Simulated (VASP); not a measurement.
Write the native input for VASP 6.6.1 that does the following.

```
Task                   : single point
Functional             : r2SCAN
Potentials or basis    : VASP PAW PBE potentials, release 64 (Al, As, Ga_d)
Cutoff                 : 550 eV
k mesh                 : 6 × 6 × 4
Occupations            : gaussian, width 0.01 eV
Spin                   : no spin polarisation
Dipole correction      : no
Further INCAR settings : ALGO = Normal; EDIFF = 1e-06; NBANDS = 21
```

Crystal: AlGaAs2.

```
CELL_PARAMETERS angstrom
3.90830 0.00000 0.00000
0.00000 3.90830 0.00000
0.00000 0.00000 5.51112
ATOMIC_POSITIONS crystal
Al 0.00000 0.00000 0.00000
As 0.00000 0.50000 0.24953
As 0.50000 0.00000 0.75047
Ga 0.50000 0.50000 0.50000
```

This cell differs from its parent crystal: strain -2.7%.

The input as run:

POSCAR

```
AlGaAs2
1.0
    3.9082974667      0.0000000000      0.0000000000
    0.0000000000      3.9082974667      0.0000000000
    0.0000000000      0.0000000000      5.5111198924
Al As Ga
1 2 1
Direct
    0.0000000000      0.0000000000      0.0000000000
    0.0000000000      0.5000000000      0.2495261403
    0.5000000000      0.0000000000      0.7504738597
    0.5000000000      0.5000000000      0.5000000000
```

INCAR.step1

```
PREC     = Accurate       # precision mode
ENCUT    = 550            # plane-wave cutoff, eV
ISMEAR   = 0              # smearing method
SIGMA    = 0.01           # smearing width, eV
LREAL    = F              # projectors in reciprocal space
LASPH    = T              # aspherical terms in the spheres
NELM     = 120            # most SCF steps
NBANDS   = 21             # bands
GGA      = PE             # functional
ALGO     = Normal         # electronic algorithm
EDIFF    = 1E-5           # SCF threshold, eV
LWAVE    = T              # write WAVECAR
LCHARG   = F              # write CHGCAR
GGA_COMPAT= F
```

INCAR.step2

```
PREC     = Accurate       # precision mode
ENCUT    = 550            # plane-wave cutoff, eV
EDIFF    = 1E-6           # SCF threshold, eV
ISMEAR   = 0              # smearing method
SIGMA    = 0.01           # smearing width, eV
LREAL    = F              # projectors in reciprocal space
LASPH    = T              # aspherical terms in the spheres
NELM     = 120            # most SCF steps
ALGO     = Normal         # electronic algorithm
ISIF     = 2              # what is computed and relaxed
LWAVE    = F              # write WAVECAR
LCHARG   = F              # write CHGCAR
METAGGA  = R2SCAN         # meta-GGA
LMIXTAU  = T            
NBANDS   = 21             # bands
ISTART   = 1            
GGA_COMPAT= F
```

KPOINTS

```
regular mesh
0
Gamma
  6 6 4
```

Potentials or basis: VASP PAW PBE potentials, release 64 (Al, As, Ga_d).

Command:

```console
$ cat potpaw_PBE.64/Al/POTCAR potpaw_PBE.64/As/POTCAR potpaw_PBE.64/Ga_d/POTCAR > POTCAR
$ cp INCAR.step1 INCAR
$ mpirun -np 1 vasp_std > vasp.out
$ cp INCAR.step2 INCAR
$ mpirun -np 1 vasp_std > vasp.out
```

It gave:

```
Pressure               : 7.3 GPa
Largest force          : 0.022 eV/Å
Band gap on the k mesh : 1.65 eV (least direct gap 1.72 eV)
```

Caveat: the cell differs from its parent crystal (strain -2.7%); the cell stands under pressure; the PAW data sets were made with another functional, which shifts forces and pressure a little.

Wall time 2.9 min on 1 thread of Intel Xeon 8481C, on a shared host, peak memory 0.23 GiB.
